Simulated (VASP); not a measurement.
Wanted: the native input for a VASP 6.6.1 run.

* Task: relaxation of cell and atoms
* Functional: PBE
* Potentials or basis: VASP PAW PBE potentials, release 64 (Nd_3, Mo_sv), 4f in core
* Cutoff: 500 eV
* k mesh: 5 × 5 × 5
* Occupations: gaussian, width 0.2 eV
* Spin: no spin polarisation
* Dipole correction: no
* Further INCAR settings: ALGO = Normal; EDIFF = 1e-07; IBRION = 2; EDIFFG = -0.08; NSW = 36; ISIF = 3

The structure of NdMo lies in POSCAR:

```
NdMo
1.0
    3.6044584900      0.0000000000      0.0000000000
    0.0000000000      3.6044584900      0.0000000000
    0.0000000000      0.0000000000      3.6044584900
Nd Mo
1 1
Direct
    0.5000000000      0.5000000000      0.5000000000
    0.0000000000      0.0000000000      0.0000000000
```

The cell was generated, and may not be a known phase.

The input as run:

INCAR

```
SYSTEM = NdMo
ALGO     = Normal         ! electronic algorithm
EDIFF    = 1E-7           ! SCF threshold, eV
EDIFFG   = -0.08          ! ionic threshold
ENCUT    = 500            ! plane-wave cutoff, eV
GGA      = PE             ! functional
GGA_COMPAT= .False.      
IBRION   = 2              ! ionic algorithm
ISIF     = 3              ! what is computed and relaxed
ISMEAR   = 0              ! smearing method
LASPH    = .True.         ! aspherical terms in the spheres
LCHARG   = .False.        ! write CHGCAR
LMAXMIX  = 6              ! l up to which the mixer works
LREAL    = .False.        ! projectors in reciprocal space
LWAVE    = .False.        ! write WAVECAR
NELM     = 200            ! most SCF steps
NELMIN   = 4            
NSW      = 36             ! ionic steps
PREC     = Accurate       ! precision mode
SIGMA    = 0.2            ! smearing width, eV
```

KPOINTS

```
k-points
0
Gamma
  5 5 5
  0 0 0
```

Potentials or basis: VASP PAW PBE potentials, release 64 (Nd_3, Mo_sv), 4f in core.

Launch:

```console
$ cat potpaw_PBE.64/Nd_3/POTCAR potpaw_PBE.64/Mo_sv/POTCAR > POTCAR
$ mpirun -np 1 vasp_std > vasp.out
```

It gave:

```yaml
Relaxed_volume: 23.05 Å³/atom
Relaxed_cell: a = 3.586 Å, b = 3.586 Å, c = 3.586 Å, α = 90.00°, β = 90.00°, γ = 90.00°
Space_group_after_relaxing_to_0.1_Å: Pm-3m (No. 221)
Energy_gained_by_relaxing: 1.4 meV/atom
Ionic_steps: 3
Pressure_after_relaxing: 0.0 GPa
Band_gap_on_the_k_mesh: zero (an odd number of electrons rules out a gap without spin polarisation)
```

Caveat: spin-orbit coupling is left out, which moves the levels of the heavy elements; the 4f electrons are frozen in the core, so they carry no moment and show no levels.

Run time: 17 s on 1 thread of Intel(R) Xeon(R) Platinum 8488C (Sapphire Rapids) (shared host), peak memory 0.17 GiB.
